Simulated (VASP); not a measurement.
# Sb5S2 (I4/m) in VASP: notebook, part 2 of 2

VASP 6.6.1. Earlier steps stand in the parts before.

## 3. Relaxation of cell and atoms, PBE

This run uses another cell than the first one, of 30.80 Å³/atom.

INCAR

```
SYSTEM = Sb5S2
ALGO     = Normal         ! electronic algorithm
EDIFF    = 1E-7           ! SCF threshold, eV
EDIFFG   = -0.08          ! ionic threshold
ENCUT    = 500            ! plane-wave cutoff, eV
GGA      = PE             ! functional
GGA_COMPAT= .FALSE.      
IBRION   = 2              ! ionic algorithm
ISIF     = 3              ! what is computed and relaxed
ISMEAR   = 0              ! smearing method
LASPH    = .TRUE.         ! aspherical terms in the spheres
LCHARG   = .FALSE.        ! write CHGCAR
LREAL    = .FALSE.        ! projectors in reciprocal space
LWAVE    = .FALSE.        ! write WAVECAR
NELM     = 120            ! most SCF steps
NELMIN   = 4            
NSW      = 36             ! ionic steps
PREC     = Accurate       ! precision mode
SIGMA    = 0.2            ! smearing width, eV
```

KPOINTS

```
k-points
0
G
  3 3 3
  0 0 0
```

POSCAR

```
Sb5S2
1.0
   -3.9867611400      3.9867611400      3.3906668900
    3.9867611400     -3.9867611400      3.3906668900
    3.9867611400      3.9867611400     -3.3906668900
Sb S
5 2
Direct
    0.6715368000      0.1782136600      0.8497504600
    0.3284632000      0.8217863400      0.1502495400
    0.8217863400      0.6715368000      0.4933231500
    0.1782136600      0.3284632000      0.5066768500
    0.0000000000      0.0000000000      0.0000000000
    0.2500000000      0.7500000000      0.5000000000
    0.7500000000      0.2500000000      0.5000000000
```

Potentials or basis: VASP PAW PBE potentials, release 64 (Sb, S).

Run with:

```console
> cat potpaw_PBE.64/Sb/POTCAR potpaw_PBE.64/S/POTCAR > POTCAR
> mpirun -np 1 vasp_std > vasp.out
```

OUTCAR:

```text
SYSTEM = Sb5S2
   EDIFF = 1E-7
   EDIFFG = -0.08
   ENCUT = 500
   GGA = PE
   IBRION = 2
   ISIF = 3
   ISMEAR = 0
   LASPH = .TRUE.
   LREAL = .FALSE.
   NELM = 120
   NELMIN = 4
   NSW = 36
   PREC = Accurate

 ion  position               nearest neighbor table
   1  0.672  0.178  0.850-   6 2.60   7 2.60   5 2.98
   2  0.328  0.822  0.150-   7 2.60   6 2.60   5 2.98
   3  0.822  0.672  0.493-   7 2.60   6 2.60   5 2.98
   4  0.178  0.328  0.507-   6 2.60   7 2.60   5 2.98
   5  0.000  0.000  0.000-   4 2.98   3 2.98   2 2.98   1 2.98
   6  0.250  0.750  0.500-   4 2.60   1 2.60   2 2.60   3 2.60
   7  0.750  0.250  0.500-   3 2.60   2 2.60   1 2.60   4 2.60

  LATTYP: Found a body centered tetragonal cell.
 ALAT       =     7.9735222800
 C/A-ratio  =     0.8504815741

  Lattice vectors:

 A1 = (  -3.9867611400,   3.9867611400,   3.3906668900)
 A2 = (   3.9867611400,  -3.9867611400,   3.3906668900)
 A3 = (   3.9867611400,   3.9867611400,  -3.3906668900)

Analysis of symmetry for initial positions (statically):
=====================================================================
 Subroutine PRICEL returns:
 Original cell was already a primitive cell.

 Routine SETGRP: Setting up the symmetry group for a
 body centered tetragonal supercell.

 Subroutine GETGRP returns: Found  8 space group operations
 (whereof  8 operations were pure point group operations)
 out of a pool of 16 trial point group operations.

The static configuration has the point symmetry C_4h.

Analysis of symmetry for dynamics (positions and initial velocities):
=====================================================================
 Subroutine PRICEL returns:
 Original cell was already a primitive cell.

 Routine SETGRP: Setting up the symmetry group for a
 body centered tetragonal supercell.

 Subroutine GETGRP returns: Found  8 space group operations
 (whereof  8 operations were pure point group operations)
 out of a pool of 16 trial point group operations.

The dynamic configuration has the point symmetry C_4h.

 Subroutine INISYM returns: Found  8 space group operations
 (whereof  8 operations are pure point group operations),
 and found     1 'primitive' translations

----------------------------------------------------------------------------------------

                                     Primitive cell

  volume of cell :     215.5686

  direct lattice vectors                    reciprocal lattice vectors
    -3.986761140  3.986761140  3.390666890     0.000000000  0.125415088  0.147463616
     3.986761140 -3.986761140  3.390666890     0.125415088  0.000000000  0.147463616
     3.986761140  3.986761140 -3.390666890     0.125415088  0.125415088  0.000000000

  length of vectors
     6.579145137  6.579145137  6.579145137     0.193583218  0.193583218  0.177363719

  position of ions in fractional coordinates (direct lattice)
     0.671536800  0.178213660  0.849750460
     0.328463200  0.821786340  0.150249540
     0.821786340  0.671536800  0.493323150
     0.178213660  0.328463200  0.506676850
     0.000000000  0.000000000  0.000000000
     0.250000000  0.750000000  0.500000000
     0.750000000  0.250000000  0.500000000

  ion indices of the primitive-cell ions
   primitive index   ion index
                 1           1
                 2           2
                 3           3
                 4           4
[... 46 lines left out ...]
 SYSTEM =  Sb5S2
   PREC   = accura    normal or accurate (medium, high low for compatibility)
   ISTART =      0    job   : 0-new  1-cont  2-samecut
   ICHARG =      2    charge: 1-file 2-atom 10-const
   ISPIN  =      1    spin polarized calculation?
   LNONCOLLINEAR =      F non collinear calculations
   LSORBIT =      F    spin-orbit coupling
   LASPH  =      T    aspherical Exc in radial PAW
   ENCUT  =  500.0 eV  36.75 Ry    6.06 a.u.  12.00 12.00 12.00*2*pi/ulx,y,z
   NELM   =    120;   NELMIN=  4; NELMDL= -5     # of ELM steps
   EDIFF  = 0.1E-06   stopping-criterion for ELM
   LREAL  =      F    real-space projection
   EDIFFG = -.8E-01   stopping-criterion for IOM
   NSW    =     36    number of steps for IOM
   IBRION =      2    ionic relax: 0-MD 1-quasi-New 2-CG
   NFREE  =      1    steps in history (QN), initial steepest desc. (CG)
   ISIF   =      3    stress and relaxation
   ISYM   =      2    0-nonsym 1-usesym 2-fastsym
   POTIM  = 0.5000    time-step for ionic-motion
   TEBEG  =    0.0;   TEEND  =   0.0 temperature during run
   PSTRESS=    0.0 pullay stress
   NELECT =      37.0000    total number of electrons
   NUPDOWN=      -1.0000    fix difference up-down
   EMIN   =  10.00;   EMAX   =-10.00  energy-range for DOS
   EFERMI =   0.00;   METHOD = LEGACY
   ISMEAR =     0;   SIGMA  =   0.20  broadening in eV -4-tet -1-fermi 0-gaus
   EFERMI_NEDOS =   21; number of points for ismear=-14 and -15
   IALGO  =     38    algorithm
   IMIX   =      4    mixing-type and parameters
     AMIX     =   0.40;   BMIX     =  1.00
     AMIX_MAG =   1.60;   BMIX_MAG =  1.00
  volume/ion in A,a.u.               =      30.80       207.82
  Fermi-wavevector in a.u.,A,eV,Ry     =   0.909802  1.719276 11.262082  0.827740
  Thomas-Fermi vector in A             =   2.033889
   LORBIT       =      0    0 simple, 1 ext, 2 COOP (PROOUT), +10 PAW based schemes
   GGA     = PE    functional components
   LHFCALC =     F    Hartree Fock is set to
   AEXX    =    0.0000 exact exchange contribution
   IVDW    =     0    specifies the selected vdW correction
   LEPSILON=     F    determine dielectric tensor
   LRPA    =     F    only Hartree local field effects (RPA)
 conjugate gradient relaxation of ions
 non-spin polarized calculation
 Gauss-broadening in eV      SIGMA  =   0.20
  energy-cutoff  :      500.00
  volume of cell :      215.57
 maximum number of plane-waves:      5504
   NGX = 23   NGY = 23   NGZ = 23

--------------------------------------- Ionic step        1  -------------------------------------------

 number of electron      36.9999999 magnetization

 Free energy of the ion-electron system (eV)
  ---------------------------------------------------
  ext. energy  EPLUGINS =         0.00000000
  ---------------------------------------------------
  free energy    TOTEN  =       -27.00770715 eV

  energy without entropy =      -26.91413909  energy(sigma->0) =      -26.96092312

------------------------ aborting loop because EDIFF is reached ----------------------------------------

  FORCE on cell =-STRESS in cart. coord.  units (eV):
  Direction    XX          YY          ZZ          XY          YZ          ZX
  --------------------------------------------------------------------------------------
  -------------------------------------------------------------------------------------
  Total        3.1849439      3.1849439     -2.9766579      0.0000005      0.0000000      0.0000000
  in kB       23.6715571     23.6715571    -22.1235059      0.0000040      0.0000000      0.0000000
  external PRESSURE =       8.4065361 kB  Pullay stress =       0.0000000 kB
[... 69 lines left out ...]
--------------------------------------- Ionic step        3  -------------------------------------------

 number of electron      36.9999998 magnetization

 E-fermi :   5.2300     XC(G=0):  -8.8821

 val. band max:        5.1325794256   @ k =   0.3333  -0.0000   0.0000
 cond. band min:       5.2910018805   @ k =  -0.3333  -0.3333   0.3333
 fundamental gap:      0.1584224549
 Fermi energy:         5.2300473734

 k-point     1 :       0.0000    0.0000    0.0000
  band No.  band energies     occupation
      1      -9.5115      2.00000
      2      -8.0091      2.00000
      3      -4.7392      2.00000
      4      -4.5146      2.00000
      5      -3.9225      2.00000
      6      -3.9225      2.00000
[... 173 lines left out ...]
  FREE ENERGIE OF THE ION-ELECTRON SYSTEM (eV)
  ---------------------------------------------------
  free  energy   TOTEN  =       -27.3541374041 eV

  energy  without entropy=      -27.2787550198  energy(sigma->0) =      -27.31644621

[... ionic steps 4 to 15 ...]

--------------------------------------- Ionic step       16  -------------------------------------------

 number of electron      36.9999997 magnetization

------------------------ aborting loop because EDIFF is reached ----------------------------------------
[... 77 lines left out ...]
--------------------------------------- Ionic step       18  -------------------------------------------

 number of electron      36.9999998 magnetization

 Free energy of the ion-electron system (eV)
  ---------------------------------------------------
  ext. energy  EPLUGINS =         0.00000000
  ---------------------------------------------------
  free energy    TOTEN  =       -27.94024285 eV

  energy without entropy =      -27.85500121  energy(sigma->0) =      -27.89762203

 E-fermi :   7.3138     XC(G=0):  -9.7970

 val. band max:        7.1131306436   @ k =  -0.3333   0.3333   0.0000
 cond. band min:       7.3343190700   @ k =   0.3333   0.3333   0.0000
 fundamental gap:      0.2211884264
 Fermi energy:         7.3138100045

 k-point     1 :       0.0000    0.0000    0.0000
  band No.  band energies     occupation
      1      -7.6246      2.00000
      2      -5.7495      2.00000
      3      -3.0984      2.00000
      4      -2.3276      2.00000
      5      -1.8236      2.00000
      6      -1.8236      2.00000
[... 173 lines left out ...]
  FREE ENERGIE OF THE ION-ELECTRON SYSTEM (eV)
  ---------------------------------------------------
  free  energy   TOTEN  =       -27.9402428506 eV

  energy  without entropy=      -27.8550012055  energy(sigma->0) =      -27.89762203

 reached required accuracy - stopping structural energy minimisation
```

It took 14 min on 1 thread of Intel Xeon (Emerald Rapids), shared host; peak memory 0.34 GiB.

What came out:

- Free energy: -27.9402 eV
- Relaxed volume: 26.45 Å³/atom
- Relaxed cell: a = 6.259 Å, b = 6.259 Å, c = 6.259 Å, α = 105.10°, β = 105.10°, γ = 118.61°
- Space group after relaxing (to 0.1 Å): I4/m (No. 87)
- Energy gained by relaxing: 133.2 meV/atom
- Ionic steps: 18
- Pressure after relaxing: -0.1 GPa
- Largest force after relaxing: 0.054 eV/Å
- Band gap on the k mesh: zero (an odd number of electrons rules out a gap without spin polarisation)

Forces on the atoms (eV/Å):
```
Sb  -0.049 -0.022  0.000
Sb   0.049  0.022  0.000
Sb  -0.022  0.049  0.000
Sb   0.022 -0.049  0.000
Sb   0.000  0.000  0.000
S    0.000  0.000  0.000
S    0.000  0.000  0.000
```

Step by step:
```
step  energy change (eV)  largest force (eV/Å)  pressure (GPa)  volume (Å³)
   1              0.0000                1.1788            0.84       215.57
   2             -0.3117                0.5216           -1.70       220.52
   3             -0.3464                0.2761           -2.54       222.48
   4             -0.5431                0.3055           -0.80       208.30
   5             -0.5495                0.3160           -0.32       205.41
   6             -0.6232                0.3994            0.28       200.71
   7             -0.6627                0.5943            1.54       193.25
   8             -0.7022                0.5417            1.06       193.33
   9             -0.7704                0.4446           -0.22       193.52
  10             -0.7781                0.4287           -0.74       193.59
  11             -0.8257                0.3737           -0.68       191.53
  12             -0.9012                0.2569           -0.27       185.45
  13             -0.9031                0.2490           -0.15       184.24
  14             -0.9152                0.1849            0.24       183.27
  15             -0.9204                0.1088            0.72       182.11
  16             -0.9282                0.0771            0.39       183.31
  17             -0.9325                0.0541           -0.12       185.26
  18             -0.9325                0.0539           -0.09       185.12
```

Final structure:
```xyz
7
Lattice="-3.8060 3.8060 3.1949 3.8060 -3.8060 3.1949 3.8060 3.8060 -3.1949" Properties=species:S:1:pos:R:3 pbc="T T T"
Sb    1.7673    5.0740    0.0000
Sb    2.0387   -1.2680    3.1949
Sb    1.2680    2.0387    3.1949
Sb    2.5380    1.7673    0.0000
Sb    0.0000    0.0000    0.0000
S     3.8060    0.0000    1.5975
S     0.0000    3.8060    1.5975
```

Caveat: the k points lie up to 0.43 Å⁻¹ apart in the final cell, too coarse for converged energies and pressures of a metal; spin-orbit coupling is left out, which moves the levels of the heavy elements; an odd number of electrons without spin polarisation forces a metal; a magnetic or distorted state may lie lower; the relaxation stopped at a loose force limit of 0.08 eV/Å, so its end isn't a converged minimum.

The gap in the log of VASP goes by the Fermi energy; the results here count the filled bands.